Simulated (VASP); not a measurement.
Crystal: Ta3N3O.

```
Ta N O
1.0
     4.40000    0.00000    0.00000
     0.00000    4.40000    0.00000
     0.00000    0.00000    4.40000
Ta N O
3 3 1
Cartesian
  0.0000 2.2000 2.2000
  2.2000 0.0000 2.2000
  2.2000 2.2000 0.0000
  2.2000 0.0000 0.0000
  0.0000 2.2000 0.0000
  0.0000 0.0000 2.2000
  2.2000 2.2000 2.2000
```

| Property | Result |
| --- | --- |
| Program | VASP 6.6.1 |
| Task | relaxation of cell and atoms |
| Functional | PBE |
| Potentials or basis | VASP PAW PBE potentials, release 64 (Ta_pv, N, O) |
| Cutoff | 600 eV |
| k mesh | 10 × 10 × 10 |
| Occupations | gaussian, width 0.1 eV |
| Spin | no spin polarisation |

At the start: pressure -16.6 GPa; volume 12.17 Å³/atom.

How do energy, volume and symmetry change on relaxing?

Over 4 steps the energy falls by 42.0 meV/atom and the volume is 11.41 Å³/atom (-6.2 %); space group Pm-3m (No. 221, to 0.1 Å) before and after.

The path:
```csv
step,energy change (eV),largest force (eV/Å),pressure (GPa),volume (Å³)
1,0.0000,0.0000,-16.64,85.18
2,0.9738,0.0000,48.80,70.54
3,-0.2933,0.0000,-0.78,80.06
4,-0.2938,0.0000,-0.12,79.89
```

Final structure:
```
CELL_PARAMETERS angstrom
4.30683 0.00000 0.00000
0.00000 4.30683 0.00000
0.00000 0.00000 4.30683
ATOMIC_POSITIONS crystal
Ta 0.00000 0.50000 0.50000
Ta 0.50000 0.00000 0.50000
Ta 0.50000 0.50000 0.00000
N 0.50000 0.00000 0.00000
N 0.00000 0.50000 0.00000
N 0.00000 0.00000 0.50000
O 0.50000 0.50000 0.50000
```

Time and hardware: the PBE cell relaxation behind this (7 atoms in its input) took 6.9 min of wall time on one MPI rank of virtual AMD Turin. Launch command: `mpirun -np 1 vasp_std > vasp.out`. The host was shared, so the time is rough.
